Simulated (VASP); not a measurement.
MgCu2, 6 atoms in the cell. The structure is cubic, space group Fd-3m (No. 227). The conventional cell has a = 6.831 Å, b = 6.831 Å, c = 6.831 Å, α = 90.00°, β = 90.00°, γ = 90.00°. Mg (site symmetry -43m) has 12 Cu at 2.83 Å and 4 Mg at 2.96 Å within 3.7 Å. Within 3.2 Å of Cu (site symmetry -3m) lie 6 Cu at 2.42 Å and 6 Mg at 2.83 Å. 

```yaml
Program: VASP 6.6.1
Task: single point
Functional: PBEsol
Dispersion: D3(BJ)
Potentials_or_basis: VASP PAW PBE potentials, release 64 (Mg, Cu)
Cutoff: 600 eV
k_mesh: 6 × 6 × 6
Occupations: gaussian, width 0.05 eV
Spin: no spin polarisation
Dipole_correction: no
Further_INCAR_settings: ALGO = Normal; EDIFF = 1e-06; NBANDS = 33
```

Potentials or basis: VASP PAW PBE potentials, release 64 (Mg, Cu).

Command:

```console
$ cat potpaw_PBE.64/Mg/POTCAR potpaw_PBE.64/Cu/POTCAR > POTCAR
$ mpirun -np 1 vasp_std > vasp.out
```

Hardware: 1 thread of Intel(R) Xeon(R) Processor (Emerald Rapids) (shared host).

Problem. Estimate the wall time of this run.

Solution. It took 79 s on 1 thread of Intel(R) Xeon(R) Processor (Emerald Rapids), on a shared host, peak memory 0.26 GiB. Counts: scf iterations 14, k points 16.
